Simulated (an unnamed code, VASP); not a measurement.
# Two plane-wave programs on Ti

The input INCAR:

```
SYSTEM = Ti
PREC     = Accurate       ! precision mode
ENCUT    = 520            ! plane-wave cutoff, eV
EDIFF    = 1E-8           ! SCF threshold, eV
ISMEAR   = -1             ! smearing method
SIGMA    = 0.05           ! smearing width, eV
LREAL    = .False.        ! projectors in reciprocal space
LASPH    = .True.         ! aspherical terms in the spheres
NELM     = 60             ! most SCF steps
ALGO     = Normal         ! electronic algorithm
ISIF     = 2              ! what is computed and relaxed
LWAVE    = .False.        ! write WAVECAR
LCHARG   = .False.        ! write CHGCAR
GGA      = PS             ! functional
LEFG     = .True.       
NBANDS   = 19             ! bands
```

The input KPOINTS:

```
Automatic mesh
0
Gamma
  14 14 8
  0 0 0
```

Contents of POSCAR:

```
Ti
1.0
    2.9499978604      0.0000000000      0.0000000000
   -1.4749989302      2.5547730882      0.0000000000
    0.0000000000      0.0000000000      4.6860000000
Ti
2
Direct
    0.3333333333      0.6666666667      0.2500000000
    0.6666666667      0.3333333333      0.7500000000
```

Input for the unnamed code:

```yaml
crystal:
  lattice:
    - [2.9499978604, 0.0, 0.0]
    - [-1.4749989302, 2.5547730882, 0.0]
    - [0.0, 0.0, 4.686]
  atoms:
    - { symbol: Ti, position: [0.3333333333, 0.6666666667, 0.25] }
    - { symbol: Ti, position: [0.6666666667, 0.3333333333, 0.75] }
kpoints:
  mp_grid: { grid: [14, 14, 8] }
  band_path:
    path:
      - [0.0, 0.0, 0.0]
      - [0.5, 0.0, 0.0]
      - [0.3333333333, 0.3333333333, 0.0]
      - [0.0, 0.0, 0.0]
      - [0.0, 0.0, 0.5]
      - [0.5, 0.0, 0.5]
      - [0.3333333333, 0.3333333333, 0.5]
      - [0.0, 0.0, 0.5]
      - [0.5, 0.0, 0.5]
    npoints: 5
scf:
  occupations: { method: fermi_dirac, width: 0.05 }
hamiltonian:
  xc: pbesol
  pseudopotentials: { kind: paw }
output:
  forces: true
  stress: true
  eigenvalues: true
  efg: { contact_densities: true }
```

Alike in both runs: task electric field gradients; functional PBEsol; k mesh 14 × 14 × 8; occupations fermi-dirac, width 0.05 eV; no spin polarisation.

|  | VASP | unnamed code |
| --- | --- | --- |
| version | VASP 6.6.1 | unnamed code |
| potentials or method | VASP PAW PBE potentials, release 64 (Ti_sv) | PAW with the unnamed code's default frozen-core files, scalar-relativistic |
| plane-wave cutoff (eV) | 520 | 420 |
| valence electrons in the cell | 24 | 24 |

The unnamed code gave:

| Quantity | Value |
| --- | --- |
| pressure (GPa) | -5.9 |
| traceless stress, the component that is largest in VASP (GPa) | -0.36 |
| size of Vzz on the site where it differs most (V/Å²) | 18.5 |

Question: What did VASP give for the same quantities?

Answer: Pressure (GPa): -6.1; traceless stress, the component that is largest in VASP (GPa): -0.36; size of Vzz on the site where it differs most (V/Å²): 16.6.

VASP's potentials were made for PBE, not for PBEsol.
